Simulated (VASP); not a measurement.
Here is a VASP 6.6.1 calculation.

The input INCAR:

```
ALGO     = Normal         # electronic algorithm
EDIFF    = 1E-6           # SCF threshold, eV
ENCUT    = 500            # plane-wave cutoff, eV
GGA      = PE             # functional
GGA_COMPAT= F            
ISIF     = 2              # what is computed and relaxed
ISMEAR   = 0              # smearing method
LASPH    = T              # aspherical terms in the spheres
LCHARG   = F              # write CHGCAR
LREAL    = F              # projectors in reciprocal space
LWAVE    = F              # write WAVECAR
NBANDS   = 30             # bands
NELM     = 120            # most SCF steps
PREC     = Accurate       # precision mode
SIGMA    = 0.1            # smearing width, eV
```

Contents of KPOINTS:

```
k-points
0
Gamma
  4 4 4
```

Contents of POSCAR:

```
InTe3Mo
1.0
    5.3781752827      0.0000000000      0.0000000000
    0.0000000000      5.3781752827      0.0000000000
    0.0000000000      0.0000000000      5.3781752827
In Te Mo
1 3 1
Direct
    0.5000000000      0.5000000000      0.5000000000
    0.5000000000      0.0000000000      0.0000000000
    0.0000000000      0.5000000000      0.0000000000
    0.0000000000      0.0000000000      0.5000000000
    0.0000000000      0.0000000000      0.0000000000
```

Potentials or basis: VASP PAW PBE potentials, release 64 (In_d, Te, Mo_sv).

Command:

```bash
$ cat potpaw_PBE.64/In_d/POTCAR potpaw_PBE.64/Te/POTCAR potpaw_PBE.64/Mo_sv/POTCAR > POTCAR
$ mpirun -np 1 vasp_std > vasp.out
```

(1) What does it give for the band gap on the k mesh?

(2) Predict the pressure.

Answers

(1) zero (an odd number of electrons rules out a gap without spin polarisation).

(2) 0.1 GPa.

Caveat: spin-orbit coupling is left out, which moves the levels of the heavy elements; an odd number of electrons without spin polarisation forces a metal; a magnetic or distorted state may lie lower.

The PBE single point behind this (5 atoms in its input) needed 50 s (wall time) on one MPI rank of Intel Xeon 8481C. The host was shared, so the time is rough.
